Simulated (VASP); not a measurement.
Input of a VASP 6.6.1 run:

File INCAR:

```
ALGO = Normal
EDIFF = 1E-6
ENCUT = 600
GGA_COMPAT = F
ISIF = 2
ISMEAR = -1
LASPH = T
LCHARG = F
LREAL = F
LWAVE = F
NBANDS = 32
NELM = 120
PREC = Accurate
SIGMA = 0.1
```

KPOINTS

```
Automatic mesh
0
Gamma
  6 6 9
  0 0.5 0
```

Contents of POSCAR:

```
ZrCo3B2
1.0
    2.4761860000      4.2849110000     -0.0067770000
   -2.5330100000      4.3177190000     -0.0708150000
    0.0400710000     -0.0280320000      3.1079490000
Zr Co B
1 3 2
Direct
    0.9826000000      0.9891590000      0.0084590000
    0.4998420000      0.4194780000      0.5394750000
    0.4605180000      0.0488920000      0.5351380000
    0.9827160000      0.5013980000      0.5303150000
    0.3324980000      0.3405140000      0.0266880000
    0.7220610000      0.6504270000      0.9672490000
```

Potentials or basis: VASP PAW LDA potentials, release 64 (Zr_sv, Co, B).

The run is started by

```bash
$ cat potpaw_LDA.64/Zr_sv/POTCAR potpaw_LDA.64/Co/POTCAR potpaw_LDA.64/B/POTCAR > POTCAR
$ mpirun -np 1 vasp_std > vasp.out
```

(1) Predict the band gap on the k mesh.

(2) What does it give for the pressure?

Answers

(1) zero (an odd number of electrons rules out a gap without spin polarisation).

(2) -6.3 GPa.

Caveat: the stress differs along the axes, from -14 to 1 GPa; the run has no spin polarisation; forces of over 1 eV/Å act on the atoms, so gaps and moduli don't describe the material at rest.

Run time: the LDA single point behind this (6 atoms in its input) took 11 min of wall time on one MPI rank of virtual AMD Turin. The host was shared, so the time is rough.
